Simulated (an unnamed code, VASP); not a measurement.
**Two plane-wave programs on AsPdPtS2**

File POSCAR:

```
AsPdPtS2
1.0
    3.7966262300      0.0000000000      0.0000000000
    1.8983131100     -8.0238607100      0.0000000000
    0.0000000000      0.0000000000     -5.9152978100
Pt Pd As S
2 2 2 4
Direct
    0.2330000000      0.6400000000      0.7500000000
    0.8730000000      0.3600000000      0.2500000000
    0.5060000000      0.0920000000      0.7510000000
    0.5980000000      0.9080000000      0.2510000000
    0.2820000000      0.5400000000      0.1330000000
    0.8220000000      0.4600000000      0.6330000000
    0.4660000000      0.1680000000      0.3500000000
    0.6340000000      0.8320000000      0.8500000000
    0.1660000000      0.7680000000      0.3500000000
    0.9340000000      0.2320000000      0.8500000000
```

Contents of INCAR.step1:

```
SYSTEM = AsPdPtS2
PREC = Accurate ; ENCUT = 520
ISMEAR = -1 ; SIGMA = 0.1
LREAL = .False. ; LASPH = .True.
NELM = 100 ; NBANDS = 48
GGA = PE ; ALGO = Normal
EDIFF = 1E-4 ; LWAVE = .True.
LCHARG = .False.
```

The input INCAR.step2:

```
SYSTEM = AsPdPtS2
PREC = Accurate ; ENCUT = 520
EDIFF = 1E-7 ; ISMEAR = -1
SIGMA = 0.1 ; LREAL = .False.
LASPH = .True. ; NELM = 100
ALGO = Normal ; ISIF = 2
LWAVE = .False. ; LCHARG = .False.
METAGGA = R2SCAN ; LMIXTAU = .True.
NBANDS = 48 ; ISTART = 1
```

Contents of KPOINTS:

```
Automatic mesh
0
Gamma
  5 5 3
  0 0 0
```

Input for the unnamed code:

```yaml
crystal:
  lattice:
    - [3.79662623, 0.0, 0.0]
    - [1.89831311, -8.02386071, 0.0]
    - [0.0, 0.0, -5.91529781]
  atoms:
    - { symbol: Pt, position: [0.233, 0.64, 0.75] }
    - { symbol: Pt, position: [0.873, 0.36, 0.25] }
    - { symbol: Pd, position: [0.506, 0.092, 0.751] }
    - { symbol: Pd, position: [0.598, 0.908, 0.251] }
    - { symbol: As, position: [0.282, 0.54, 0.133] }
    - { symbol: As, position: [0.822, 0.46, 0.633] }
    - { symbol: S, position: [0.466, 0.168, 0.35] }
    - { symbol: S, position: [0.634, 0.832, 0.85] }
    - { symbol: S, position: [0.166, 0.768, 0.35] }
    - { symbol: S, position: [0.934, 0.232, 0.85] }
  symmetry: { tolerance: 0.0003 }
kpoints:
  mp_grid: { grid: [5, 5, 3], shift: [0, 0, 0] }
magnetization:
  spin_polarized: false
scf:
  occupations: { method: fermi_dirac }
hamiltonian:
  pseudopotentials: { kind: paw }
  xc: r2scan
basis:
  ecutwfc: 500
output:
  forces: true
  stress: true
  eigenvalues: true
  write_density: true
  write_potential: true
  elf: true
  volumetric_format: npy
```

Alike in both runs: task single point; functional r2SCAN; k mesh 5 × 5 × 3; no spin polarisation.

|  | VASP | unnamed code |
| --- | --- | --- |
| version | VASP 6.6.1 | unnamed code |
| potentials or method | VASP PAW PBE potentials, release 64 (Pt, Pd, As, S), cutoff 520 eV | PAW plane waves |
| occupations | fermi-dirac, width 0.1 eV | fermi-dirac |
| valence electrons in the cell | 74 | 126 |

|  | VASP | unnamed code | unnamed code less VASP |
| --- | --- | --- | --- |
| gap on the k mesh at the Fermi level (eV) | none | none | - |
| pressure (GPa) | 4.2 | 4.2 | +0.04 |
| traceless stress, the component that is largest in VASP (GPa) | 4.39 | 4.39 | +0.004 |
| rms of the force components (eV/Å) | 0.781 | 0.784 | +0.0024 |

VASP's potentials were made for PBE, not for r2SCAN. Atom by atom the forces differ by 0.005 eV/Å (rms over components). A gap of «none» marks a metal or a gap that the smearing closes. VASP's potentials hold 74 valence electrons a cell and the unnamed code's 126, so a difference there can come from the potentials and not from the codes.

Neither program's run includes spin-orbit coupling.
